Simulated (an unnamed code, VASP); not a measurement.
## One calculation of HfO2, two programs

```xyz
6
Lattice="4.8382 0.0000 0.0000 0.0000 4.8382 0.0000 0.1288 0.0000 3.2203" Properties=species:S:1:pos:R:3 pbc="T T T"
Hf    0.0000    0.0000    0.0000
Hf    2.4835    2.4191    1.6102
O     1.0075    3.8956    1.5986
O     1.4760    1.4765    0.0115
O     3.3622    3.3617   -0.0115
O     3.9595    0.9426    1.6217
```

Change from the starting cell: shear of c along a, cell held, atoms relaxed: +4.0 %.

Alike in both runs: task relaxation of the atoms; functional r2SCAN; k mesh 6 × 6 × 8; occupations gaussian, width 0.02 eV; no spin polarisation.

|  | VASP | unnamed code |
| --- | --- | --- |
| version | VASP 6.6.1 | unnamed code |
| potentials or method | VASP PAW PBE potentials, release 64 (Hf_pv, O) | scalar-relativistic, plane waves, PAW |
| plane-wave cutoff (eV) | 520 | 500 |
| valence electrons in the cell | 44 | 76 |

The unnamed code gave:

* gap on the k mesh at the Fermi level, each at its own relaxed structure (eV): 4.49

Problem. Which values does VASP return?

Solution. gap on the k mesh at the Fermi level, each at its own relaxed structure (eV): 4.45.

VASP's potentials were made for PBE, not for r2SCAN. VASP's potentials hold 44 valence electrons a cell and the unnamed code's 76, so a difference there can come from the potentials and not from the codes. The unnamed code's warnings: stress scf threshold loose.

Neither program's run includes spin-orbit coupling.

Cost of the runs:

|  | VASP | unnamed code |
| --- | --- | --- |
| wall time | not given | 67 s |
| run on | 4 cores (one MPI rank each) | 1 thread |
| processor | AMD EPYC 9R45 (Zen 5) | Intel Xeon 6975P-C (Granite Rapids) |
| launch command | `mpirun -np 4 vasp_std > vasp.out` | `dft run input.yaml --threads 1 --pin off --max-ram 2560MiB --backend cpu --events-out ev --progress --plain --runs-dir out` |

Each time is that of a single run on a shared host, so it is rough. The unnamed code's time covers its whole relaxation, of 4 steps. The unnamed code was a development build.
